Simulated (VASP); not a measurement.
A run of VASP 6.6.1 is set up as follows.

Contents of INCAR:

```
PREC     = Accurate       # precision mode
ENCUT    = 520            # plane-wave cutoff, eV
EDIFF    = 1E-6           # SCF threshold, eV
ISMEAR   = 0              # smearing method
SIGMA    = 0.1            # smearing width, eV
LREAL    = False          # projectors in reciprocal space
LASPH    = True           # aspherical terms in the spheres
NELM     = 100            # most SCF steps
ALGO     = Normal         # electronic algorithm
ISIF     = 2              # what is computed and relaxed
LWAVE    = False          # write WAVECAR
LCHARG   = False          # write CHGCAR
LDIPOL   = True         
IDIPOL   = 3            
DIPOL    = 0.5 0.5 0.339
GGA      = PE             # functional
NBANDS   = 87             # bands
```

File KPOINTS:

```
Automatic mesh
0
Gamma
  5 6 1
```

POSCAR

```
Ti12S
1.0
    5.8763264169      0.0000000000      0.0000000000
    0.0000000000      4.6504654180      0.0000000000
    0.0000000000      0.0000000000     21.2842241737
Ti S
12 1
Direct
    0.0000000000      0.7500000000      0.1879326194
    0.5000000000      0.7500000000      0.1879326194
    0.2500000000      0.2500000000      0.2277825407
    0.7500000000      0.2500000000      0.2277825407
    0.2500000000      0.7500000000      0.3074823835
    0.7500000000      0.7500000000      0.3074823835
    0.0000000000      0.2500000000      0.3461291986
    0.5000000000      0.2500000000      0.3461291986
    0.0000000000      0.7500000000      0.4220680061
    0.5000000000      0.7500000000      0.4220680061
    0.2500000000      0.2500000000      0.4596937193
    0.7500000000      0.2500000000      0.4596937193
    0.2500000000      0.7500000000      0.5112330921
```

Potentials or basis: VASP PAW PBE potentials, release 64 (Ti_sv, S).

Command:

```console
$ cat potpaw_PBE.64/Ti_sv/POTCAR potpaw_PBE.64/S/POTCAR > POTCAR
$ mpirun -np 1 vasp_std > vasp.out
```

(1) Estimate the largest force.

(2) Estimate the band gap on the k mesh.

Results:

(1) 0.806 eV/Å.

(2) zero (bands 75 and 76 overlap by 0.43 eV).

Timing: the PBE single point behind this (13 atoms in its input) needed 50 min (wall time) on one MPI rank of Intel Xeon 8259CL. The host was shared with other jobs, which can slow a run.
